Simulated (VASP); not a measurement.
**NdPbI4: single point with PBE**

NdPbI4:

```xyz
6
Lattice="5.4912 0.0000 0.0000 0.0000 5.4912 0.0000 0.0000 0.0000 7.9969" Properties=species:S:1:pos:R:3 pbc="T T T"
Nd    2.7456    2.7456    3.9984
Pb    0.0000    0.0000    0.0000
I     2.7456    0.0000    5.9004
I     0.0000    2.7456    2.0964
I     2.7456    0.0000    2.0964
I     0.0000    2.7456    5.9004
```

The cell was generated, and may not be a known phase.

```
Program             : VASP 6.6.1
Task                : single point
Functional          : PBE
Potentials or basis : VASP PAW PBE potentials, release 64 (Nd_3, Pb_d, I), 4f in core
Cutoff              : 500 eV
k mesh              : 4 × 4 × 2
Occupations         : gaussian, width 0.1 eV
Spin                : no spin polarisation
```

| Item | Value |
| --- | --- |
| Pressure | 0.1 GPa |
| Largest force | 0.014 eV/Å |
| Band gap on the k mesh | zero (an odd number of electrons rules out a gap without spin polarisation) |

Forces on the atoms (eV/Å):
```
Nd   0.000  0.000  0.000
Pb   0.000  0.000  0.000
I    0.000  0.000  0.014
I    0.000  0.000 -0.014
I    0.000  0.000 -0.014
I    0.000  0.000  0.014
```

Stress tensor (GPa, compression positive):
```
0.08 0.00 0.00
0.00 0.08 0.00
0.00 0.00 0.17
```

Levels at points of the mesh, in eV from the Fermi level:
| k point | band 22 | band 23 | band 24 | band 25 | band 26 | band 27 | band 28 | band 29 | band 30 | band 31 |
| --- | --- | --- | --- | --- | --- | --- | --- | --- | --- | --- |
| (0.00, 0.00, 0.00) | -2.95 | -2.95 | -2.68 | -2.68 | -2.34 | 0.04 | 0.12 | 0.27 | 0.40 | 0.40 |
| (0.50, 0.00, 0.00) | -3.86 | -3.60 | -3.26 | -3.10 | -2.66 | -0.13 | 0.08 | 0.28 | 1.23 | 1.78 |
| (0.50, 0.50, 0.00) | -2.95 | -2.95 | -2.33 | -2.31 | -2.04 | 0.25 | 0.71 | 0.71 | 0.97 | 1.31 |
| (0.00, 0.00, 0.50) | -3.25 | -3.13 | -3.13 | -2.67 | -2.67 | -0.52 | 0.28 | 0.47 | 0.56 | 0.56 |
| (0.50, 0.00, 0.50) | -4.01 | -3.98 | -3.88 | -3.87 | -2.72 | 0.32 | 0.83 | 0.96 | 1.26 | 1.34 |
| (0.50, 0.50, 0.50) | -3.86 | -3.18 | -2.41 | -2.23 | -2.12 | -0.25 | 0.40 | 0.66 | 0.66 | 1.93 |

Run time: 100 s on 1 thread of Intel(R) Xeon(R) 6975P-C (Granite Rapids), on a shared host, peak memory 0.36 GiB.

Caveat: the k points lie up to 0.39 Å⁻¹ apart, too coarse for converged energies and pressures of a metal; spin-orbit coupling is left out, which moves the levels of the heavy elements; the 4f electrons are frozen in the core, so they carry no moment and show no levels; an odd number of electrons without spin polarisation forces a metal; a magnetic or distorted state may lie lower; the run has no spin polarisation. Spin polarisation is off, so any magnetic state and its effect on volume and gap are missing.
